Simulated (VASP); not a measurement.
# Cr (P6_3/mmc) in VASP: a series of runs

Runs on Cr. Level: PBE. Tasks: single point.

Everything below comes from runs of VASP 6.6.1. Logs are shortened: lines on timing, memory, paths and dates and some standing lists are left out, and cuts for length are marked.

**1. The cell of the first run**

It takes space group P6_3/mmc (No. 194, hexagonal). Conventional cell: a = 2.490 Å, b = 2.490 Å, c = 4.445 Å, α = 90.00°, β = 90.00°, γ = 120.00°. Within 3.3 Å of Cr (site symmetry -6m2) lie 12 Cr at 2.49 to 2.65 Å.

This isn't the form of Cr at room conditions, which is bcc.

**2. Single point, PBE**

Input file INCAR:

```
SYSTEM = Cr
PREC = Accurate ; ENCUT = 500
EDIFF = 1E-6 ; ISMEAR = -1
SIGMA = 0.1 ; LREAL = .False.
LASPH = .True. ; NELM = 120
ALGO = Normal ; ISIF = 2
LWAVE = .False. ; LCHARG = .True.
GGA = PE ; LELF = .True.
LVHAR = .True. ; NBANDS = 19
GGA_COMPAT = .False.
```

Input file KPOINTS:

```
regular mesh
0
Gamma
  7 7 4
  0 0 0
```

Input file POSCAR:

```
Cr
1.0
    2.4895330373      0.0000000000      0.0000000000
   -1.2447665186      2.1559988538      0.0000000000
    0.0000000000      0.0000000000      4.4450365207
Cr
2
Direct
    0.3333333333      0.6666666667      0.2500000000
    0.6666666667      0.3333333333      0.7500000000
```

Potentials or basis: VASP PAW PBE potentials, release 64 (Cr_pv).

The run is started by

```
$ cat potpaw_PBE.64/Cr_pv/POTCAR > POTCAR
$ mpirun -np 1 vasp_std > vasp.out
```

OUTCAR:

```text
SYSTEM = Cr
   PREC = Accurate
   ENCUT = 500
   EDIFF = 1E-6
   ISMEAR = -1
   LREAL = .False.
   LASPH = .True.
   NELM = 120
   ISIF = 2
   GGA = PE

 ion  position               nearest neighbor table
   1  0.333  0.667  0.250-   2 2.65   2 2.65   2 2.65   2 2.65   2 2.65   2 2.65
   2  0.667  0.333  0.750-   1 2.65   1 2.65   1 2.65   1 2.65   1 2.65   1 2.65

  LATTYP: Found a hexagonal cell.
 ALAT       =     2.4895330373
 C/A-ratio  =     1.7854900715

  Lattice vectors:

 A1 = (   2.4895330373,   0.0000000000,   0.0000000000)
 A2 = (  -1.2447665186,   2.1559988538,   0.0000000000)
 A3 = (   0.0000000000,   0.0000000000,   4.4450365207)

Analysis of symmetry for initial positions (statically):
=====================================================================
 Subroutine PRICEL returns:
 Original cell was already a primitive cell.

 Routine SETGRP: Setting up the symmetry group for a
 hexagonal supercell.

 Subroutine GETGRP returns: Found 24 space group operations
 (whereof 12 operations were pure point group operations)
 out of a pool of 24 trial point group operations.

The static configuration has the point symmetry D_3d.
 The point group associated with its full space group is D_6h.

Analysis of symmetry for dynamics (positions and initial velocities):
=====================================================================
 Subroutine PRICEL returns:
 Original cell was already a primitive cell.

 Routine SETGRP: Setting up the symmetry group for a
 hexagonal supercell.

 Subroutine GETGRP returns: Found 24 space group operations
 (whereof 12 operations were pure point group operations)
 out of a pool of 24 trial point group operations.

The dynamic configuration has the point symmetry D_3d.
 The point group associated with its full space group is D_6h.

 Subroutine INISYM returns: Found 24 space group operations
 (whereof 12 operations are pure point group operations),
 and found     1 'primitive' translations

----------------------------------------------------------------------------------------

                                     Primitive cell

  volume of cell :      23.8584

  direct lattice vectors                    reciprocal lattice vectors
     2.489533037  0.000000000  0.000000000     0.401681755  0.231911069  0.000000000
    -1.244766519  2.155998854  0.000000000     0.000000000  0.463822139  0.000000000
     0.000000000  0.000000000  4.445036521     0.000000000  0.000000000  0.224970030

  length of vectors
     2.489533037  2.489533037  4.445036521     0.463822139  0.463822139  0.224970030

  position of ions in fractional coordinates (direct lattice)
     0.333333333  0.666666667  0.250000000
     0.666666667  0.333333333  0.750000000

  ion indices of the primitive-cell ions
   primitive index   ion index
                 1           1
                 2           2

----------------------------------------------------------------------------------------

 KPOINTS: regular mesh

Automatic generation of k-mesh.
 Grid dimensions read from file:
 generate k-points for:    7    7    4

 Generating k-lattice:

  Cartesian coordinates                     Fractional coordinates (reciprocal lattice)
     0.057383108  0.033130153  0.000000000     0.142857143  0.000000000  0.000000000
     0.000000000  0.066260306  0.000000000     0.000000000  0.142857143  0.000000000
     0.000000000  0.000000000  0.056242508     0.000000000  0.000000000  0.250000000

  Length of vectors
     0.066260306  0.066260306  0.056242508

  Shift w.r.t. Gamma in fractional coordinates (k-lattice)
     0.000000000  0.000000000  0.000000000

 Subroutine IBZKPT returns following result:
 ===========================================

 Found     24 irreducible k-points:

 Following reciprocal coordinates:
            Coordinates               Weight
  0.000000  0.000000  0.000000      1.000000
  0.142857 -0.000000  0.000000      6.000000
  0.285714 -0.000000  0.000000      6.000000
  0.428571 -0.000000  0.000000      6.000000
  0.142857  0.142857  0.000000      6.000000
  0.285714  0.142857  0.000000     12.000000
[... 16 lines left out ...]
  0.428571  0.142857  0.500000      6.000000
  0.285714  0.285714  0.500000      6.000000
   k-points           NKPTS =     24   k-points in BZ     NKDIM =     24   number of bands    NBANDS=     19
   number of dos      NEDOS =    301   number of ions     NIONS =      2
   total plane-waves  NPLWV =  10368
   dimension x,y,z NGX =    18 NGY =   18 NGZ =   32
   dimension x,y,z NGXF=    36 NGYF=   36 NGZF=   64
   ions per type =               2
   NGX,Y,Z   is equivalent  to a cutoff of  12.02, 12.02, 11.97 a.u.
   NGXF,Y,Z  is equivalent  to a cutoff of  24.04, 24.04, 23.94 a.u.
 SYSTEM =  Cr
   PREC   = accura    normal or accurate (medium, high low for compatibility)
   ISTART =      0    job   : 0-new  1-cont  2-samecut
   ICHARG =      2    charge: 1-file 2-atom 10-const
   ISPIN  =      1    spin polarized calculation?
   LNONCOLLINEAR =      F non collinear calculations
   LSORBIT =      F    spin-orbit coupling
   LASPH  =      T    aspherical Exc in radial PAW
   ENCUT  =  500.0 eV  36.75 Ry    6.06 a.u.   4.54  4.54  8.10*2*pi/ulx,y,z
   NELM   =    120;   NELMIN=  2; NELMDL= -5     # of ELM steps
   EDIFF  = 0.1E-05   stopping-criterion for ELM
   LREAL  =      F    real-space projection
   EDIFFG = 0.1E-04   stopping-criterion for IOM
   NSW    =      0    number of steps for IOM
   IBRION =     -1    ionic relax: 0-MD 1-quasi-New 2-CG
   NFREE  =      0    steps in history (QN), initial steepest desc. (CG)
   ISIF   =      2    stress and relaxation
   ISYM   =      2    0-nonsym 1-usesym 2-fastsym
   POTIM  = 0.5000    time-step for ionic-motion
   TEBEG  =    0.0;   TEEND  =   0.0 temperature during run
   PSTRESS=    0.0 pullay stress
   NELECT =      24.0000    total number of electrons
   NUPDOWN=      -1.0000    fix difference up-down
   EMIN   =  10.00;   EMAX   =-10.00  energy-range for DOS
   EFERMI =   0.00;   METHOD = LEGACY
   ISMEAR =    -1;   SIGMA  =   0.10  broadening in eV -4-tet -1-fermi 0-gaus
   EFERMI_NEDOS =   21; number of points for ismear=-14 and -15
   IALGO  =     38    algorithm
   IMIX   =      4    mixing-type and parameters
     AMIX     =   0.40;   BMIX     =  1.00
     AMIX_MAG =   1.60;   BMIX_MAG =  1.00
  volume/ion in A,a.u.               =      11.93        80.50
  Fermi-wavevector in a.u.,A,eV,Ry     =   1.640330  3.099775 36.608975  2.690684
  Thomas-Fermi vector in A             =   2.730987
   LORBIT       =      0    0 simple, 1 ext, 2 COOP (PROOUT), +10 PAW based schemes
   GGA     = PE    functional components
   LHFCALC =     F    Hartree Fock is set to
   AEXX    =    0.0000 exact exchange contribution
   IVDW    =     0    specifies the selected vdW correction
   LEPSILON=     F    determine dielectric tensor
   LRPA    =     F    only Hartree local field effects (RPA)
 non-spin polarized calculation
  energy-cutoff  :      500.00
  volume of cell :       23.86
 maximum number of plane-waves:       617
 NGX is ok and might be reduce to    18

 number of electron      23.9999992 magnetization

 Free energy of the ion-electron system (eV)
  ---------------------------------------------------
  ext. energy  EPLUGINS =         0.00000000
  ---------------------------------------------------
  free energy    TOTEN  =       -18.27891339 eV

  energy without entropy =      -18.16674204  energy(sigma->0) =      -18.22282771

 E-fermi :  10.3360     XC(G=0): -13.4659

 val. band max:       10.3289074331   @ k =   0.0000   0.0000   0.0000
 cond. band min:      10.4199566415   @ k =   0.1429  -0.0000   0.2500
 fundamental gap:      0.0910492084
 Fermi energy:        10.3360285328

 k-point     1 :       0.0000    0.0000    0.0000
  band No.  band energies     occupation
      1     -32.8876      2.00000
      2     -32.2232      2.00000
      3     -32.0889      2.00000
      4     -32.0889      2.00000
      5     -32.0250      2.00000
      6     -32.0250      2.00000
[... 11 lines left out ...]
     18      12.5334      0.00000
     19      17.7837      0.00000

 k-point     2 :       0.1429   -0.0000    0.0000
  band No.  band energies     occupation
      1     -32.8343      2.00000
      2     -32.2476      2.00000
      3     -32.2294      2.00000
      4     -32.1852      2.00000
      5     -32.1315      2.00000
      6     -32.0544      2.00000
[... 11 lines left out ...]
     18      14.2305      0.00000
     19      17.7842      0.00000

 k-point     3 :       0.2857   -0.0000    0.0000
  band No.  band energies     occupation
      1     -32.7003      2.00000
      2     -32.6036      2.00000
      3     -32.5296      2.00000
      4     -32.2562      2.00000
      5     -32.2233      2.00000
      6     -32.1230      2.00000
[... 11 lines left out ...]
     18      17.0409      0.00000
     19      17.7907      0.00000

 k-point     4 :       0.4286   -0.0000    0.0000
  band No.  band energies     occupation
      1     -32.8856      2.00000
      2     -32.7938      2.00000
      3     -32.5606      2.00000
      4     -32.3094      2.00000
      5     -32.2946      2.00000
      6     -32.1791      2.00000
[... 11 lines left out ...]
     18      17.4514      0.00000
     19      17.8021      0.00000

 k-point     5 :       0.1429    0.1429    0.0000
  band No.  band energies     occupation
      1     -32.7402      2.00000
      2     -32.4598      2.00000
      3     -32.4442      2.00000
      4     -32.2461      2.00000
      5     -32.2033      2.00000
      6     -32.1373      2.00000
[... 11 lines left out ...]
     18      16.3113      0.00000
     19      17.7883      0.00000
[... 334 lines left out ...]
      2     -32.5917      2.00000
      3     -32.3539      2.00000
      4     -32.3539      2.00000
      5     -32.1716      2.00000
      6     -32.1716      2.00000
[... 11 lines left out ...]
     18      12.5432      0.00000
     19      17.8025      0.00000

 k-point    22 :       0.2857    0.1429    0.5000
  band No.  band energies     occupation
      1     -32.7767      2.00000
      2     -32.7767      2.00000
      3     -32.4005      2.00000
      4     -32.4005      2.00000
      5     -32.2721      2.00000
      6     -32.2721      2.00000
[... 11 lines left out ...]
     18      13.9913      0.00000
     19      17.8013      0.00000

 k-point    23 :       0.4286    0.1429    0.5000
  band No.  band energies     occupation
      1     -32.8796      2.00000
      2     -32.8796      2.00000
      3     -32.4149      2.00000
      4     -32.4149      2.00000
      5     -32.3005      2.00000
      6     -32.3005      2.00000
[... 11 lines left out ...]
     18      15.6246      0.00000
     19      17.7972      0.00000

 k-point    24 :       0.2857    0.2857    0.5000
  band No.  band energies     occupation
      1     -32.7743      2.00000
      2     -32.7743      2.00000
      3     -32.5426      2.00000
      4     -32.5426      2.00000
      5     -32.3191      2.00000
      6     -32.3191      2.00000
[... 11 lines left out ...]
     18      17.0423      0.00000
     19      17.8009      0.00000

------------------------ aborting loop because EDIFF is reached ----------------------------------------

  FORCE on cell =-STRESS in cart. coord.  units (eV):
  Direction    XX          YY          ZZ          XY          YZ          ZX
  --------------------------------------------------------------------------------------
  -------------------------------------------------------------------------------------
  Total       -0.0880966     -0.0880966      0.0695678     -0.0000000     -0.0000000      0.0000000
  in kB       -5.9159984     -5.9159984      4.6717253     -0.0000000     -0.0000000      0.0000000
  external PRESSURE =      -2.3867572 kB  Pullay stress =       0.0000000 kB

 VOLUME and BASIS-vectors are now :
 -----------------------------------------------------------------------------
  energy-cutoff  :      500.00
  volume of cell :       23.86
      direct lattice vectors                 reciprocal lattice vectors
     2.489533037  0.000000000  0.000000000     0.401681755  0.231911069  0.000000000
    -1.244766519  2.155998854  0.000000000     0.000000000  0.463822139  0.000000000
     0.000000000  0.000000000  4.445036521     0.000000000  0.000000000  0.224970030

 POSITION                                       TOTAL-FORCE (eV/Angst)
 -----------------------------------------------------------------------------------
     -0.00000      1.43733      1.11126         0.000000     -0.000000      0.000000
      1.24477      0.71867      3.33378        -0.000000      0.000000      0.000000
 -----------------------------------------------------------------------------------
    total drift:                               -0.000000      0.000000     -0.000000

  FREE ENERGIE OF THE ION-ELECTRON SYSTEM (eV)
  ---------------------------------------------------
  free  energy   TOTEN  =       -18.2789133860 eV

  energy  without entropy=      -18.1667420411  energy(sigma->0) =      -18.22282771
```

Wall time 7.2 s (1 thread of Intel Xeon 8481C, shared host); peak memory 0.13 GiB.

Results:

* Free energy: -18.2789 eV
* Pressure: -0.2 GPa
* Band gap on the k mesh: zero (bands 12 and 13 overlap by 1.28 eV)

Caveat: the k points lie up to 0.42 Å⁻¹ apart, too coarse for converged energies and pressures of a metal; the run has no spin polarisation. Spin polarisation is off, so any magnetic state and its effect on volume and gap are missing.

[end of part 1 of 2]

The gap in the log of VASP goes by the Fermi energy; the results here count the filled bands.